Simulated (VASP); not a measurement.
# Pd (I4/mmm) in VASP: relaxation of cell and atoms with PBE

Aim: the relaxation of cell and atoms of Pd with PBE.

Everything below comes from runs of VASP 6.6.1. Logs are shortened: lines on timing, memory, paths and dates and some standing lists are left out, and cuts for length are marked.

## 1. The cell of the first run

It takes space group I4/mmm (No. 139, tetragonal). Conventional cell: a = 2.682 Å, b = 2.682 Å, c = 9.291 Å, α = 90.00°, β = 90.00°, γ = 90.00°. Pd (site symmetry 4mm) has 9 Pd at 2.58 to 2.80 Å within 3.4 Å.

## 2. Relaxation of cell and atoms, PBE

INCAR

```
PREC     = Accurate       # precision mode
ENCUT    = 600            # plane-wave cutoff, eV
EDIFF    = 1E-7           # SCF threshold, eV
ISMEAR   = 0              # smearing method
SIGMA    = 0.1            # smearing width, eV
LREAL    = F              # projectors in reciprocal space
LASPH    = T              # aspherical terms in the spheres
NELM     = 80             # most SCF steps
ALGO     = Fast           # electronic algorithm
ISIF     = 3              # what is computed and relaxed
LWAVE    = F              # write WAVECAR
LCHARG   = F              # write CHGCAR
GGA      = PE             # functional
IBRION   = 2              # ionic algorithm
NSW      = 100            # ionic steps
EDIFFG   = -0.01          # ionic threshold
KPAR     = 4
```

KPOINTS

```
Automatic mesh
0
Gamma
  28 28 28
```

POSCAR

```
Pd
1.0
   -1.3410263810      1.3410263810      4.6457111162
    1.3410263810     -1.3410263810      4.6457111162
    1.3410263810      1.3410263810     -4.6457111162
Pd
2
Direct
    0.1387862042      0.1387862042      0.0000000000
    0.8612137958      0.8612137958      0.0000000000
```

Potentials or basis: VASP PAW PBE potentials, release 64 (Pd).

Command:

```bash
> cat potpaw_PBE.64/Pd/POTCAR > POTCAR
> mpirun -np 4 vasp_std > vasp.out
```

OUTCAR:

```text
PREC = Accurate
   ENCUT = 600
   EDIFF = 1E-7
   ISMEAR = 0
   LREAL = F
   LASPH = T
   NELM = 80
   ISIF = 3
   GGA = PE
   IBRION = 2
   NSW = 100
   EDIFFG = -0.01

 ion  position               nearest neighbor table
   1  0.139  0.139  0.000-   2 2.58   2 2.80   2 2.80   2 2.80   2 2.80
   2  0.861  0.861  0.000-   1 2.58   1 2.80   1 2.80   1 2.80   1 2.80

  LATTYP: Found a body centered tetragonal cell.
 ALAT       =     2.6820527620
 C/A-ratio  =     3.4642950967

  Lattice vectors:

 A1 = (  -1.3410263810,   1.3410263810,   4.6457111162)
 A2 = (   1.3410263810,  -1.3410263810,   4.6457111162)
 A3 = (   1.3410263810,   1.3410263810,  -4.6457111162)

Analysis of symmetry for initial positions (statically):
=====================================================================
 Subroutine PRICEL returns:
 Original cell was already a primitive cell.

 Routine SETGRP: Setting up the symmetry group for a
 body centered tetragonal supercell.

 Subroutine GETGRP returns: Found 16 space group operations
 (whereof 16 operations were pure point group operations)
 out of a pool of 16 trial point group operations.

The static configuration has the point symmetry D_4h.

Analysis of symmetry for dynamics (positions and initial velocities):
=====================================================================
 Subroutine PRICEL returns:
 Original cell was already a primitive cell.

 Routine SETGRP: Setting up the symmetry group for a
 body centered tetragonal supercell.

 Subroutine GETGRP returns: Found 16 space group operations
 (whereof 16 operations were pure point group operations)
 out of a pool of 16 trial point group operations.

The dynamic configuration has the point symmetry D_4h.

 Subroutine INISYM returns: Found 16 space group operations
 (whereof 16 operations are pure point group operations),
 and found     1 'primitive' translations

----------------------------------------------------------------------------------------

                                     Primitive cell

  volume of cell :      33.4185

  direct lattice vectors                    reciprocal lattice vectors
    -1.341026381  1.341026381  4.645711116     0.000000000  0.372848743  0.107626150
     1.341026381 -1.341026381  4.645711116     0.372848743  0.000000000  0.107626150
     1.341026381  1.341026381 -4.645711116     0.372848743  0.372848743  0.000000000

  length of vectors
     5.017901482  5.017901482  5.017901482     0.388071608  0.388071608  0.527287749

  position of ions in fractional coordinates (direct lattice)
     0.138786204  0.138786204  0.000000000
     0.861213796  0.861213796  0.000000000

  ion indices of the primitive-cell ions
   primitive index   ion index
                 1           1
                 2           2

----------------------------------------------------------------------------------------

 KPOINTS: Automatic mesh

Automatic generation of k-mesh.
 Grid dimensions read from file:
 generate k-points for:   28   28   28

 Generating k-lattice:

  Cartesian coordinates                     Fractional coordinates (reciprocal lattice)
     0.000000000  0.013316027  0.003843791     0.035714286 -0.000000000  0.000000000
     0.013316027  0.000000000  0.003843791    -0.000000000  0.035714286  0.000000000
     0.013316027  0.013316027  0.000000000     0.000000000  0.000000000  0.035714286

  Length of vectors
     0.013859700  0.013859700  0.018831705

  Shift w.r.t. Gamma in fractional coordinates (k-lattice)
     0.000000000  0.000000000  0.000000000

 Subroutine IBZKPT returns following result:
 ===========================================

 Found   1639 irreducible k-points:

 Following reciprocal coordinates:
            Coordinates               Weight
  0.000000  0.000000  0.000000      1.000000
  0.035714  0.000000  0.000000      8.000000
  0.071429  0.000000  0.000000      8.000000
  0.107143  0.000000  0.000000      8.000000
  0.142857  0.000000  0.000000      8.000000
  0.178571 -0.000000  0.000000      8.000000
[... 16 lines left out ...]
  0.285714  0.035714  0.000000     16.000000
  0.321429  0.035714  0.000000     16.000000
 [... further k-points ...]
   k-points           NKPTS =   1639   k-points in BZ     NKDIM =   1639   number of bands    NBANDS=     14
   number of dos      NEDOS =    301   number of ions     NIONS =      2
   total plane-waves  NPLWV =  64000
   dimension x,y,z NGX =    40 NGY =   40 NGZ =   40
   dimension x,y,z NGXF=    80 NGYF=   80 NGZF=   80
   ions per type =               2
   NGX,Y,Z   is equivalent  to a cutoff of  13.25, 13.25, 13.25 a.u.
   NGXF,Y,Z  is equivalent  to a cutoff of  26.50, 26.50, 26.50 a.u.
 SYSTEM =  unknown system
   PREC   = accura    normal or accurate (medium, high low for compatibility)
   ISTART =      0    job   : 0-new  1-cont  2-samecut
   ICHARG =      2    charge: 1-file 2-atom 10-const
   ISPIN  =      1    spin polarized calculation?
   LNONCOLLINEAR =      F non collinear calculations
   LSORBIT =      F    spin-orbit coupling
   LASPH  =      T    aspherical Exc in radial PAW
   ENCUT  =  600.0 eV  44.10 Ry    6.64 a.u.  10.02 10.02 10.02*2*pi/ulx,y,z
   NELM   =     80;   NELMIN=  2; NELMDL= -5     # of ELM steps
   EDIFF  = 0.1E-06   stopping-criterion for ELM
   LREAL  =      F    real-space projection
   EDIFFG = -.1E-01   stopping-criterion for IOM
   NSW    =    100    number of steps for IOM
   IBRION =      2    ionic relax: 0-MD 1-quasi-New 2-CG
   NFREE  =      1    steps in history (QN), initial steepest desc. (CG)
   ISIF   =      3    stress and relaxation
   ISYM   =      2    0-nonsym 1-usesym 2-fastsym
   POTIM  = 0.5000    time-step for ionic-motion
   TEBEG  =    0.0;   TEEND  =   0.0 temperature during run
   PSTRESS=    0.0 pullay stress
   NELECT =      20.0000    total number of electrons
   NUPDOWN=      -1.0000    fix difference up-down
   EMIN   =  10.00;   EMAX   =-10.00  energy-range for DOS
   EFERMI =   0.00;   METHOD = LEGACY
   ISMEAR =     0;   SIGMA  =   0.10  broadening in eV -4-tet -1-fermi 0-gaus
   EFERMI_NEDOS =   21; number of points for ismear=-14 and -15
   IALGO  =     68    algorithm
   IMIX   =      4    mixing-type and parameters
     AMIX     =   0.40;   BMIX     =  1.00
     AMIX_MAG =   1.60;   BMIX_MAG =  1.00
  volume/ion in A,a.u.               =      16.71       112.76
  Fermi-wavevector in a.u.,A,eV,Ry     =   1.379609  2.607082 25.896238  1.903320
  Thomas-Fermi vector in A             =   2.504562
   LORBIT       =      0    0 simple, 1 ext, 2 COOP (PROOUT), +10 PAW based schemes
   GGA     = PE    functional components
   LHFCALC =     F    Hartree Fock is set to
   AEXX    =    0.0000 exact exchange contribution
   IVDW    =     0    specifies the selected vdW correction
   LEPSILON=     F    determine dielectric tensor
   LRPA    =     F    only Hartree local field effects (RPA)
 conjugate gradient relaxation of ions
 non-spin polarized calculation
 RMM-DIIS sequential band-by-band and
 Gauss-broadening in eV      SIGMA  =   0.10
  energy-cutoff  :      600.00
  volume of cell :       33.42
 maximum number of plane-waves:      1142
   NGX = 19   NGY = 19   NGZ = 19

--------------------------------------- Ionic step        1  -------------------------------------------

 number of electron      20.0000001 magnetization

 Free energy of the ion-electron system (eV)
  ---------------------------------------------------
  ext. energy  EPLUGINS =         0.00000000
  ---------------------------------------------------
  free energy    TOTEN  =        -9.93257504 eV

  energy without entropy =       -9.91638356  energy(sigma->0) =       -9.92447930

------------------------ aborting loop because EDIFF is reached ----------------------------------------

  FORCE on cell =-STRESS in cart. coord.  units (eV):
  Direction    XX          YY          ZZ          XY          YZ          ZX
  --------------------------------------------------------------------------------------
  -------------------------------------------------------------------------------------
  Total       -0.0537917     -0.0537917     -0.0943250      0.0000000     -0.0000000     -0.0000000
  in kB       -2.5789264     -2.5789264     -4.5222078      0.0000000     -0.0000000     -0.0000000
  external PRESSURE =      -3.2266869 kB  Pullay stress =       0.0000000 kB
[... 57 lines left out ...]
  energy  without entropy=       -9.9164978336  energy(sigma->0) =       -9.92453601

--------------------------------------- Ionic step        3  -------------------------------------------

 number of electron      20.0000001 magnetization

 Free energy of the ion-electron system (eV)
  ---------------------------------------------------
  ext. energy  EPLUGINS =         0.00000000
  ---------------------------------------------------
  free energy    TOTEN  =        -9.93266744 eV

  energy without entropy =       -9.91653414  energy(sigma->0) =       -9.92460079

 E-fermi :   8.0356     XC(G=0): -12.3451

 val. band max:        8.0352428057   @ k =   0.3571   0.2857   0.0357
 cond. band min:       8.0357399287   @ k =  -0.2500   0.4286   0.2500
 fundamental gap:      0.0004971230
 Fermi energy:         8.0356159150

 k-point     1 :       0.0000    0.0000    0.0000
  band No.  band energies     occupation
      1       1.6362      2.00000
      2       3.6237      2.00000
      3       3.6317      2.00000
      4       4.2550      2.00000
      5       4.8030      2.00000
      6       6.6179      2.00000
      7       6.6179      2.00000
      8       7.1645      2.00000
      9       7.1645      2.00000
     10       7.5351      2.00000
     11       8.0307      1.05573
     12       9.4991      0.00000
     13      14.4233      0.00000
     14      25.6598      0.00000
[... 375 lines left out ...]
 k-point    24 :       0.3214    0.0357    0.0000
  band No.  band energies     occupation
      1       3.4132      2.00000
      2       3.8917      2.00000
      3       4.3303      2.00000
      4       4.9190      2.00000
      5       5.5979      2.00000
      6       6.1919      2.00000
      7       6.4384      2.00000
      8       6.4809      2.00000
      9       7.0696      2.00000
     10       7.3157      2.00000
     11       7.7458      1.99996
     12      11.6650      0.00000
     13      15.8626      0.00000
     14      18.1713      0.00000

 [... further k-points ...]

------------------------ aborting loop because EDIFF is reached ----------------------------------------

  FORCE on cell =-STRESS in cart. coord.  units (eV):
  Direction    XX          YY          ZZ          XY          YZ          ZX
  --------------------------------------------------------------------------------------
  -------------------------------------------------------------------------------------
  Total        0.0109449      0.0109449     -0.0072214      0.0000000      0.0000000      0.0000000
  in kB        0.5260248      0.5260248     -0.3470719      0.0000000      0.0000000      0.0000000
  external PRESSURE =       0.2349926 kB  Pullay stress =       0.0000000 kB
[... 17 lines left out ...]
  FREE ENERGIE OF THE ION-ELECTRON SYSTEM (eV)
  ---------------------------------------------------
  free  energy   TOTEN  =        -9.9326674390 eV

  energy  without entropy=       -9.9165341389  energy(sigma->0) =       -9.92460079

 reached required accuracy - stopping structural energy minimisation
```

It took 28 min on 4 MPI ranks of Oxide Virtual Turin-like, shared host; peak memory 0.94 GiB.

What came out:

```
Free energy                           : -9.9327 eV
Relaxed volume                        : 16.67 Å³/atom
Relaxed cell                          : a = 5.012 Å, b = 5.012 Å, c = 5.012 Å, α = 148.99°, β = 148.99°, γ = 44.43°
Space group after relaxing (to 0.1 Å) : I4/mmm (No. 139)
Energy gained by relaxing             : 0.0 meV/atom
Ionic steps                           : 3
Pressure after relaxing               : 0.0 GPa
Band gap on the k mesh                : zero (bands 10 and 11 overlap by 1.62 eV)
```

Stress tensor (GPa, compression positive):
```
 0.05  0.00  0.00
 0.00  0.05  0.00
 0.00  0.00 -0.03
```

Final structure:
```cif
data_structure
_symmetry_space_group_name_H-M 'P 1'
_symmetry_Int_Tables_number 1
_cell_length_a 5.0125
_cell_length_b 5.0125
_cell_length_c 5.0125
_cell_angle_alpha 148.985
_cell_angle_beta 148.985
_cell_angle_gamma 44.433
_cell_volume 33.34
loop_
_atom_site_label
_atom_site_type_symbol
_atom_site_fract_x
_atom_site_fract_y
_atom_site_fract_z
_atom_site_occupancy
Pd1 Pd 0.13879 0.13879 0.00000 1
Pd2 Pd 0.86121 0.86121 0.00000 1
```

Levels at points of the mesh, in eV from the Fermi level:
```
           k point  band 8  band 9  band 10  band 11  band 12  band 13
(0.00, 0.00, 0.00)   -0.87   -0.87    -0.50     0.00     1.46     6.39
(0.50, 0.00, 0.00)   -1.09   -0.82    -0.26     1.94     3.44     4.50
(0.50, 0.50, 0.00)    0.18    0.71     0.77     4.60     7.57     8.97
(0.50, 0.50, 0.50)   -1.30   -0.42    -0.09     0.09     0.09    12.02
```
